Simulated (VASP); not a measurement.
# InBiO (P4/nmm) in VASP: a series of runs, part 2 of 2

VASP 6.6.1. The steps go on from the part before.

## (3) Single point, PBE

This run uses another cell than the first one, of 21.60 Å³/atom.

File INCAR:

```
ALGO = Normal
EDIFF = 1E-7
ENCUT = 520
GGA = PE
ISIF = 2
ISMEAR = 0
LASPH = True
LCHARG = False
LREAL = False
LWAVE = False
NBANDS = 43
NELM = 60
PREC = Accurate
SIGMA = 0.1
```

File KPOINTS:

```
k-points
0
Gamma
  4 4 4
```

File POSCAR:

```
InBiO
1.0
    4.3166452388      0.0000000000      0.0000000000
    0.0000000000      4.3166452388      0.0000000000
    0.0000000000      0.0000000000      6.9541977421
In Bi O
2 2 2
Direct
    0.5000000000      0.0000000000      0.1180247551
    0.0000000000      0.5000000000      0.8819752449
    0.5000000000      0.0000000000      0.5499799019
    0.0000000000      0.5000000000      0.4500200981
    0.0000000000      0.0000000000      0.0000000000
    0.5000000000      0.5000000000      0.0000000000
```

Potentials or basis: VASP PAW PBE potentials, release 64 (In_d, Bi_d, O).

Launch:

```
$ cat potpaw_PBE.64/In_d/POTCAR potpaw_PBE.64/Bi_d/POTCAR potpaw_PBE.64/O/POTCAR > POTCAR
$ mpirun -np 1 vasp_std > vasp.out
```

OUTCAR:

```text
EDIFF = 1E-7
   ENCUT = 520
   GGA = PE
   ISIF = 2
   ISMEAR = 0
   LASPH = True
   LREAL = False
   NELM = 60
   PREC = Accurate

 ion  position               nearest neighbor table
   1  0.500  0.000  0.118-   5 2.31   6 2.31   6 2.31   5 2.31   3 3.00   2 3.47   2 3.47   2 3.47
                             2 3.47   4 3.83   4 3.83   4 3.83   4 3.83   3 3.95
   2  0.000  0.500  0.882-   5 2.31   6 2.31   5 2.31   6 2.31   4 3.00   1 3.47   1 3.47   1 3.47
                             1 3.47   3 3.83   3 3.83   3 3.83   3 3.83   4 3.95
   3  0.500  0.000  0.550-   1 3.00   4 3.13   4 3.13   4 3.13   4 3.13   2 3.83   2 3.83   2 3.83
                             2 3.83   1 3.95
   4  0.000  0.500  0.450-   2 3.00   3 3.13   3 3.13   3 3.13   3 3.13   1 3.83   1 3.83   1 3.83
                             1 3.83   2 3.95
   5  0.000  0.000  0.000-   1 2.31   2 2.31   2 2.31   1 2.31
   6  0.500  0.500  0.000-   1 2.31   2 2.31   1 2.31   2 2.31

  LATTYP: Found a simple tetragonal cell.
 ALAT       =     4.3166452388
 C/A-ratio  =     1.6110190570

  Lattice vectors:

 A1 = (   4.3166452388,   0.0000000000,   0.0000000000)
 A2 = (   0.0000000000,   4.3166452388,   0.0000000000)
 A3 = (   0.0000000000,   0.0000000000,   6.9541977421)

Analysis of symmetry for initial positions (statically):
=====================================================================
 Subroutine PRICEL returns:
 Original cell was already a primitive cell.

 Routine SETGRP: Setting up the symmetry group for a
 simple tetragonal supercell.

 Subroutine GETGRP returns: Found 16 space group operations
 (whereof  8 operations were pure point group operations)
 out of a pool of 16 trial point group operations.

The static configuration has the point symmetry D_2d.
 The point group associated with its full space group is D_4h.

Analysis of symmetry for dynamics (positions and initial velocities):
[... 131 lines left out ...]
   IMIX   =      4    mixing-type and parameters
     AMIX     =   0.40;   BMIX     =  1.00
     AMIX_MAG =   1.60;   BMIX_MAG =  1.00
  volume/ion in A,a.u.               =      21.60       145.74
  Fermi-wavevector in a.u.,A,eV,Ry     =   1.320478  2.495342 23.723969  1.743663
  Thomas-Fermi vector in A             =   2.450301
   LORBIT       =      0    0 simple, 1 ext, 2 COOP (PROOUT), +10 PAW based schemes
   GGA     = PE    functional components
   LHFCALC =     F    Hartree Fock is set to
   AEXX    =    0.0000 exact exchange contribution
   IVDW    =     0    specifies the selected vdW correction
   LEPSILON=     F    determine dielectric tensor
   LRPA    =     F    only Hartree local field effects (RPA)
 non-spin polarized calculation
 Gauss-broadening in eV      SIGMA  =   0.10
  energy-cutoff  :      520.00
  volume of cell :      129.58
 maximum number of plane-waves:      3544
   NGX = 17   NGY = 17   NGZ = 25

 number of electron      67.9999994 magnetization

 Free energy of the ion-electron system (eV)
  ---------------------------------------------------
  ext. energy  EPLUGINS =         0.00000000
  ---------------------------------------------------
  free energy    TOTEN  =       -27.06209172 eV

  energy without entropy =      -27.04590723  energy(sigma->0) =      -27.05399948

 E-fermi :   7.1689     XC(G=0): -10.2476

 val. band max:        7.1574414084   @ k =   0.5000   0.0000   0.2500
 cond. band min:       7.1876251610   @ k =   0.5000   0.0000   0.0000
 fundamental gap:      0.0301837527
 Fermi energy:         7.1688861192

 k-point     1 :       0.0000    0.0000    0.0000
  band No.  band energies     occupation
      1     -15.9619      2.00000
      2     -15.8150      2.00000
      3     -15.7204      2.00000
      4     -15.6612      2.00000
      5     -15.6612      2.00000
      6     -15.6138      2.00000
[... 817 lines left out ...]
     42      13.5290      0.00000
     43      13.8997      0.00000

------------------------ aborting loop because EDIFF is reached ----------------------------------------

  FORCE on cell =-STRESS in cart. coord.  units (eV):
  Direction    XX          YY          ZZ          XY          YZ          ZX
  --------------------------------------------------------------------------------------
  -------------------------------------------------------------------------------------
  Total       -0.0387062     -0.0387062     -0.0337957      0.0000000      0.0000000      0.0000000
  in kB       -0.4785767     -0.4785767     -0.4178608      0.0000000      0.0000000      0.0000000
  external PRESSURE =      -0.4583381 kB  Pullay stress =       0.0000000 kB

 VOLUME and BASIS-vectors are now :
 -----------------------------------------------------------------------------
  energy-cutoff  :      520.00
  volume of cell :      129.58
      direct lattice vectors                 reciprocal lattice vectors
     4.316645239  0.000000000  0.000000000     0.231661382  0.000000000  0.000000000
     0.000000000  4.316645239  0.000000000     0.000000000  0.231661382  0.000000000
     0.000000000  0.000000000  6.954197742     0.000000000  0.000000000  0.143798039

 POSITION                                       TOTAL-FORCE (eV/Angst)
 -----------------------------------------------------------------------------------
      2.15832      0.00000      0.82077        -0.000000     -0.000000      0.026203
      0.00000      2.15832      6.13343         0.000000      0.000000     -0.026203
      2.15832      0.00000      3.82467        -0.000000     -0.000000     -0.015715
      0.00000      2.15832      3.12953         0.000000     -0.000000      0.015715
      0.00000      0.00000      0.00000         0.000000     -0.000000      0.000000
      2.15832      2.15832      0.00000         0.000000      0.000000      0.000000
 -----------------------------------------------------------------------------------
    total drift:                                0.000000      0.000000      0.000000

  FREE ENERGIE OF THE ION-ELECTRON SYSTEM (eV)
  ---------------------------------------------------
  free  energy   TOTEN  =       -27.0620917247 eV

  energy  without entropy=      -27.0459072327  energy(sigma->0) =      -27.05399948
```

OSZICAR:

```text
N       E                     dE             d eps       ncg     rms          rms(c)
DAV:   1     0.829572140569E+03    0.82957E+03   -0.33401E+04  1554   0.209E+03
DAV:   2     0.107452702177E+03   -0.72212E+03   -0.70127E+03  1564   0.564E+02
DAV:   3    -0.222667770949E+02   -0.12972E+03   -0.12603E+03  1853   0.232E+02
DAV:   4    -0.312065952974E+02   -0.89398E+01   -0.88479E+01  1834   0.619E+01
DAV:   5    -0.315451295996E+02   -0.33853E+00   -0.33818E+00  2180   0.120E+01    0.132E+01
DAV:   6    -0.275674670165E+02    0.39777E+01   -0.23067E+01  2297   0.299E+01    0.108E+01
DAV:   7    -0.270903867655E+02    0.47708E+00   -0.30490E+00  2016   0.915E+00    0.303E+00
DAV:   8    -0.270769130770E+02    0.13474E-01   -0.53713E-01  1940   0.296E+00    0.127E+00
DAV:   9    -0.270645047469E+02    0.12408E-01   -0.54551E-02  2389   0.176E+00    0.656E-01
DAV:  10    -0.270637232014E+02    0.78155E-03   -0.38774E-02  2216   0.124E+00    0.258E-01
DAV:  11    -0.270619894374E+02    0.17338E-02   -0.54528E-03  2116   0.457E-01    0.918E-02
DAV:  12    -0.270621247991E+02   -0.13536E-03   -0.16909E-03  2202   0.178E-01    0.478E-02
DAV:  13    -0.270620890528E+02    0.35746E-04   -0.17604E-04  2093   0.886E-02    0.159E-02
DAV:  14    -0.270620919168E+02   -0.28640E-05   -0.30140E-05  1767   0.267E-02    0.408E-03
DAV:  15    -0.270620918755E+02    0.41283E-07   -0.12318E-06  2056   0.623E-03    0.350E-03
DAV:  16    -0.270620917556E+02    0.11989E-06   -0.38861E-07  1514   0.364E-03    0.828E-04
DAV:  17    -0.270620917247E+02    0.30941E-07   -0.76884E-08  1053   0.162E-03
   1 F= -.27062092E+02 E0= -.27053999E+02  d E =-.161845E-01
```

It took 60 s on 1 thread of AMD EPYC 9R45 (Zen 5), shared host; peak memory 0.24 GiB.

Results:

- Free energy: -27.0621 eV
- Pressure: 0.0 GPa
- Largest force: 0.026 eV/Å
- Band gap on the k mesh: zero (bands 34 and 35 overlap by 0.41 eV)

Forces in eV/Å, atoms in the order of the input:
```
In   0.000  0.000  0.026
In   0.000  0.000 -0.026
Bi   0.000  0.000 -0.016
Bi   0.000  0.000  0.016
O    0.000  0.000  0.000
O    0.000  0.000  0.000
```

Caveat: the k points lie up to 0.36 Å⁻¹ apart; spin-orbit coupling is left out, which moves the levels of the heavy elements.

## (4) Relaxation of cell and atoms, PBE

File INCAR:

```
  PREC = Accurate
  ENCUT = 600
  EDIFF = 1E-7
  ISMEAR = 0
  SIGMA = 0.1
  LREAL = False
  LASPH = True
  NELM = 60
  ALGO = Normal
  ISIF = 3
  LWAVE = False
  LCHARG = False
  GGA = PE
  IBRION = 2
  NSW = 90
  EDIFFG = -0.04
```

File KPOINTS:

```
Automatic mesh
0
Gamma
  4 4 4
```

File POSCAR:

```
InBiO
1.0
    3.9012765700      0.0000000000      0.0000000000
    0.0000000000      3.9012765700      0.0000000000
    0.0000000000      0.0000000000      6.9809798000
In Bi O
2 2 2
Direct
    0.5000000000      0.0000000000      0.2295000000
    0.0000000000      0.5000000000      0.7705000000
    0.5000000000      0.0000000000      0.6449999800
    0.0000000000      0.5000000000      0.3550000200
    0.0000000000      0.0000000000      0.0000000000
    0.5000000000      0.5000000000      0.0000000000
```

Launch:

```
$ cat potpaw_PBE.64/In_d/POTCAR potpaw_PBE.64/Bi_d/POTCAR potpaw_PBE.64/O/POTCAR > POTCAR
$ mpirun -np 1 vasp_std > vasp.out
```

Run time: 11 min. Hardware: 1 thread of AMD EPYC 9R45 (Zen 5), shared host; peak memory 0.26 GiB.

The run converged. Its results:

* Free energy: -27.0462 eV
* Relaxed volume: 21.59 Å³/atom
* Relaxed cell: a = 4.316 Å, b = 4.316 Å, c = 6.952 Å, α = 90.00°, β = 90.00°, γ = 90.00°
* Space group after relaxing (to 0.1 Å): P4/nmm (No. 129)
* Energy gained by relaxing: 897.2 meV/atom
* Ionic steps: 15
* Pressure after relaxing: -0.1 GPa
* Largest force after relaxing: 0.017 eV/Å
* Band gap on the k mesh: zero (bands 34 and 35 overlap by 0.42 eV)

Forces in eV/Å, atoms in the order of the input:
```
In   0.000  0.000  0.011
In   0.000  0.000 -0.011
Bi   0.000  0.000 -0.017
Bi   0.000  0.000  0.017
O    0.000  0.000  0.000
O    0.000  0.000  0.000
```

Step by step:
| step | energy change (eV) | largest force (eV/Å) | pressure (GPa) | volume (Å³) |
| --- | --- | --- | --- | --- |
| 1 | 0.0000 | 5.6791 | 13.74 | 106.25 |
| 2 | -2.9527 | 2.0770 | -6.62 | 130.68 |
| 3 | -2.9597 | 1.9785 | -7.00 | 131.68 |
| 4 | -3.8437 | 1.7970 | -0.36 | 119.52 |
| 5 | -3.9135 | 2.1079 | 3.55 | 115.06 |
| 6 | -4.4834 | 1.6571 | 2.99 | 116.41 |
| 7 | -4.9662 | 0.6682 | 3.35 | 118.55 |
| 8 | -5.0029 | 0.2514 | 3.67 | 119.35 |
| 9 | -5.1959 | 0.4816 | -2.92 | 132.12 |
| 10 | -5.2053 | 0.4420 | -1.88 | 129.47 |
| 11 | -5.3136 | 0.6450 | 1.10 | 126.96 |
| 12 | -5.3137 | 0.6580 | 1.28 | 126.82 |
| 13 | -5.3790 | 0.1401 | 0.01 | 129.80 |
| 14 | -5.3795 | 0.0908 | -0.08 | 130.05 |
| 15 | -5.3834 | 0.0170 | -0.07 | 129.51 |

Final structure:
```
In Bi O
1.0
     4.31615    0.00000    0.00000
     0.00000    4.31615    0.00000
     0.00000    0.00000    6.95225
In Bi O
2 2 2
Cartesian
  2.1581 0.0000 0.8229
  0.0000 2.1581 6.1294
  2.1581 4.3161 3.8264
  0.0000 2.1581 3.1259
  4.3161 0.0000 0.0000
  2.1581 2.1581 0.0000
```

Levels at points of the mesh, in eV from the Fermi level:
| k point | band 30 | band 31 | band 32 | band 33 | band 34 | band 35 | band 36 | band 37 | band 38 | band 39 |
| --- | --- | --- | --- | --- | --- | --- | --- | --- | --- | --- |
| (0.00, 0.00, 0.00) | -2.69 | -2.61 | -2.38 | -2.38 | -1.91 | 0.27 | 0.77 | 3.52 | 3.75 | 3.75 |
| (0.50, 0.00, 0.00) | -4.21 | -1.93 | -1.93 | 0.02 | 0.02 | 0.28 | 0.28 | 1.20 | 1.20 | 5.97 |
| (0.50, 0.50, 0.00) | -3.80 | -2.49 | -2.49 | -2.44 | -2.44 | 2.59 | 2.59 | 2.93 | 2.93 | 3.66 |
| (0.00, 0.00, 0.50) | -3.22 | -2.70 | -2.50 | -2.50 | -0.71 | 0.32 | 1.89 | 3.50 | 3.71 | 4.12 |
| (0.50, 0.00, 0.50) | -3.66 | -2.38 | -2.38 | -0.04 | -0.04 | 0.30 | 0.30 | 2.15 | 2.15 | 3.99 |
| (0.50, 0.50, 0.50) | -3.30 | -2.44 | -2.44 | -1.66 | -1.66 | 1.44 | 1.44 | 2.03 | 2.03 | 5.48 |

Caveat: the k points lie up to 0.36 Å⁻¹ apart in the final cell; the volume moved by over 15 % at a fixed basis, so the end points are rough; spin-orbit coupling is left out, which moves the levels of the heavy elements.

## (5) Single point, PBE

This run uses another cell than the first one, of 25.81 Å³/atom.

File INCAR:

```
SYSTEM = InBiO
  ALGO = Normal
  EDIFF = 1E-6
  ENCUT = 520
  GGA = PE
  ISIF = 2
  ISMEAR = 0
  LASPH = .TRUE.
  LCHARG = .FALSE.
  LREAL = .FALSE.
  LWAVE = .FALSE.
  NBANDS = 43
  NELM = 60
  PREC = Accurate
  SIGMA = 0.1
```

File KPOINTS:

```
k-points
0
G
  10 10 4
  0 0 0
```

File POSCAR:

```
InBiO
1.0
    4.1822284455      0.0000000000      0.0000000000
    0.0000000000      4.1822284455      0.0000000000
    0.0000000000      0.0000000000      8.8540583085
In Bi O
2 2 2
Direct
    0.5000000000      0.0000000000      0.1004235643
    0.0000000000      0.5000000000      0.8995764357
    0.5000000000      0.0000000000      0.4402446896
    0.0000000000      0.5000000000      0.5597553104
    0.0000000000      0.0000000000      0.0000000000
    0.5000000000      0.5000000000      0.0000000000
```

Launch:

```
$ cat potpaw_PBE.64/In_d/POTCAR potpaw_PBE.64/Bi_d/POTCAR potpaw_PBE.64/O/POTCAR > POTCAR
$ mpirun -np 1 vasp_std > vasp.out
```

It took 4.1 min on 1 thread of AMD EPYC 9R45 (Zen 5), shared host; peak memory 0.46 GiB.

Results (log left out):

* Free energy: -27.3920 eV
* Pressure: 0.0 GPa
* Largest force: 0.035 eV/Å
* Band gap on the k mesh: zero (bands 34 and 35 overlap by 0.83 eV)

Forces in eV/Å, atoms in the order of the input:
```
In   0.000  0.000  0.035
In   0.000  0.000 -0.035
Bi   0.000  0.000 -0.008
Bi   0.000  0.000  0.008
O    0.000  0.000  0.000
O    0.000  0.000  0.000
```

Levels at points of the mesh, in eV from the Fermi level:
```csv
k point,band 31,band 32,band 33,band 34,band 35,band 36,band 37,band 38
"(0.00, 0.00, 0.00)",-2.79,-2.01,-1.99,-1.99,0.53,0.97,3.38,3.38
"(0.50, 0.00, 0.00)",-2.78,-2.78,-0.14,-0.14,0.39,0.39,2.41,2.41
"(0.50, 0.50, 0.00)",-2.47,-2.47,-2.17,-2.17,1.67,1.67,2.25,2.25
"(0.00, 0.00, 0.50)",-2.79,-2.00,-2.00,-1.27,-0.68,1.83,3.47,3.55
"(0.50, 0.00, 0.50)",-3.10,-3.10,0.15,0.15,0.38,0.38,2.45,2.45
"(0.50, 0.50, 0.50)",-2.47,-2.47,-2.08,-2.08,1.13,1.13,1.96,1.96
```

Caveat: spin-orbit coupling is left out, which moves the levels of the heavy elements.

## (6) Summary

```tsv
task	cell	k mesh	cutoff (eV)	gap on the mesh (eV)	pressure (GPa)	largest force (eV/Å)
single point	a = 3.901, b = 3.901, c = 6.981 Å, 6 atoms, atomic positions A	4 × 4 × 4	520	none	13.7	5.68
single point	a = 4.317, b = 4.317, c = 6.954 Å, 6 atoms, atomic positions B	4 × 4 × 4	520	none	0.0	0.03
relaxation of cell and atoms	relaxed from a = 3.901, b = 3.901, c = 6.981 Å, 6 atoms, atomic positions A	4 × 4 × 4	600	none	-0.1	0.02
single point	a = 4.182, b = 4.182, c = 8.854 Å, 6 atoms, atomic positions C	10 × 10 × 4	520	none	0.0	0.03
```

Alike in all rows: level PBE; potentials or basis VASP PAW PBE potentials, release 64 (In_d, Bi_d, O); no spin polarisation; smearing gaussian 0.1 eV.

Caveats: some runs use coarse meshes; spin-orbit coupling is left out, which moves the levels of the heavy elements; forces of over 1 eV/Å act on the atoms, so gaps and moduli don't describe the material at rest (at least some runs); the volume moved by over 15 % at a fixed basis, so the end points are rough (at least some runs).

Total energies depend on the potentials used, so only differences within one code and one set of settings carry meaning.

The gap in the log of VASP goes by the Fermi energy; the results here count the filled bands.